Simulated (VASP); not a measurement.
Si3IrRu:

```
Si Ru Ir
1.0
     3.85857    0.00000    0.00000
     0.00000    3.85857    0.00000
     0.00000    0.00000    4.01377
Si Ru Ir
3 1 1
Direct
  0.00000 0.00000 0.50000
  0.50000 0.00000 0.00000
  0.00000 0.50000 0.00000
  0.50000 0.50000 0.50000
  0.00000 0.00000 0.00000
```

The cell was generated, and may not be a known phase.

| Quantity | Value |
| --- | --- |
| Program | VASP 6.6.1 |
| Task | relaxation of cell and atoms |
| Functional | PBE |
| Potentials or basis | VASP PAW PBE potentials, release 64 (Si, Ru_pv, Ir) |
| Cutoff | 500 eV |
| k mesh | 4 × 4 × 4 |
| Occupations | gaussian, width 0.2 eV |
| Spin | no spin polarisation |

At the start: pressure 141.9 GPa; volume 11.95 Å³/atom.

Question: Where does the relaxation end?

Answer: Over 7 steps the energy falls by 2091.0 meV/atom and the volume is 18.85 Å³/atom (+57.7 %); space group P4/mmm (No. 123, to 0.1 Å) before, Pm-3m (No. 221, to 0.1 Å).

Step by step:
```
step  energy change (eV)  largest force (eV/Å)  pressure (GPa)  volume (Å³)
   1              0.0000                0.0000          141.92        59.76
   2              0.2154                0.0000          -16.09       205.71
   3            -10.1421                0.0000           -9.27       104.34
   4            -10.3802                0.0000           -4.97        99.06
   5            -10.4515                0.0000            0.52        94.12
   6            -10.4519                0.0000           -0.47        94.91
   7            -10.4548                0.0000            0.33        94.25
```

Final structure:
```
CELL_PARAMETERS angstrom
4.54700 0.00000 0.00000
0.00000 4.54700 0.00000
0.00000 0.00000 4.55839
ATOMIC_POSITIONS crystal
Si 0.00000 0.00000 0.50000
Si 0.50000 0.00000 0.00000
Si 0.00000 0.50000 0.00000
Ru 0.50000 0.50000 0.50000
Ir 0.00000 0.00000 0.00000
```

Caveat: the k points lie up to 0.35 Å⁻¹ apart in the final cell, too coarse for converged energies and pressures of a metal; the volume moved by over 15 % at a fixed basis, so the end points are rough; the highest band is partly filled, so the run has too few bands; an odd number of electrons without spin polarisation forces a metal; a magnetic or distorted state may lie lower.

The PBE cell relaxation behind this (5 atoms in its input) needed 5.9 min of wall time on one MPI rank of Intel Xeon (Emerald Rapids). Command: `mpirun -np 1 vasp_std > vasp.out`. The host was shared, so the time is rough.
